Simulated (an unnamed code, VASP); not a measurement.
## Li in VASP and in the unnamed code

Contents of INCAR:

```
SYSTEM = Li
  ALGO = Fast
  EDIFF = 1E-7
  EDIFFG = -0.04
  ENCUT = 600
  GGA = PE
  IBRION = 2
  ISIF = 3
  ISMEAR = 0
  LASPH = .True.
  LCHARG = .False.
  LREAL = .False.
  LWAVE = .False.
  NELM = 80
  NSW = 90
  PREC = Accurate
  SIGMA = 0.1
```

KPOINTS

```
k-points
0
Gamma
  6 6 8
  0 0 0
```

File POSCAR:

```
Li
1.0
    1.7085451500     -2.1884333000      0.0000000000
    1.7085451500      2.1884333000      0.0000000000
    0.0000000000      0.0000000000      1.9469203300
Li
1
Direct
    0.5000000000      0.5000000000      0.0000000000
```

Input for the unnamed code:

```yaml
crystal:
  lattice:
    - [1.70854515, -2.1884333, 0.0]
    - [1.70854515, 2.1884333, 0.0]
    - [0.0, 0.0, 1.94692033]
  atoms:
    - { symbol: Li, position: [0.5, 0.5, 0.0] }
basis:
  ecutwfc: 420
kpoints:
  mp_grid: { grid: [6, 6, 8] }
hamiltonian:
  xc: pbe
scf:
  occupations: { method: gaussian, width: 0.1 }
  lower_state_search: "off"
output:
  forces: true
  stress: true
  eigenvalues: true
relax:
  adjacent_minimum: "off"
  f_tol: 0.04
  max_steps: 70
  cell: { stress_tol: 0.4 }
```

Alike in both runs: task relaxation of cell and atoms; functional PBE; k mesh 6 × 6 × 8; occupations gaussian, width 0.1 eV; no spin polarisation.

|  | VASP | unnamed code |
| --- | --- | --- |
| version | VASP 6.6.1 | unnamed code |
| potentials or method | VASP PAW PBE potentials, release 64 (Li_sv), cutoff 600 eV | scalar-relativistic, plane waves, PAW |
| valence electrons in the cell | 3 | 3 |

|  | VASP | unnamed code | unnamed code less VASP |
| --- | --- | --- | --- |
| gap on the k mesh at the Fermi level, each at its own relaxed structure (eV) | none | none | - |
| relaxed volume (Å³/atom) | 18.20 | 20.03 | +1.824 |
| relaxed cell length with the largest relative difference (Å) | 2.488 | 2.641 | +0.1532 |

A gap of «none» marks a metal or a gap that the smearing closes. One of these differences is far larger than is usual between the two programs; its cause wasn't traced.

The k mesh is coarse, so the values compare programs but aren't converged. Noted on VASP's run: the cutoff is short for stress, so the pressure is rough; the volume moved by over 15 %.

Cost of the runs:

- unnamed code: 7.5 s of wall time on 1 thread of an Intel Xeon Platinum 8175M (Skylake/Cascade Lake), started by `dft run input.yaml --threads 1 --pin off --max-ram 2560MiB --backend cpu --events-out ev --progress --plain --runs-dir out`.

Each run was timed once on a shared host, so it is rough. The unnamed code's time covers its whole relaxation, of 11 steps. The unnamed code was a development build. These times show the scale of the cost.
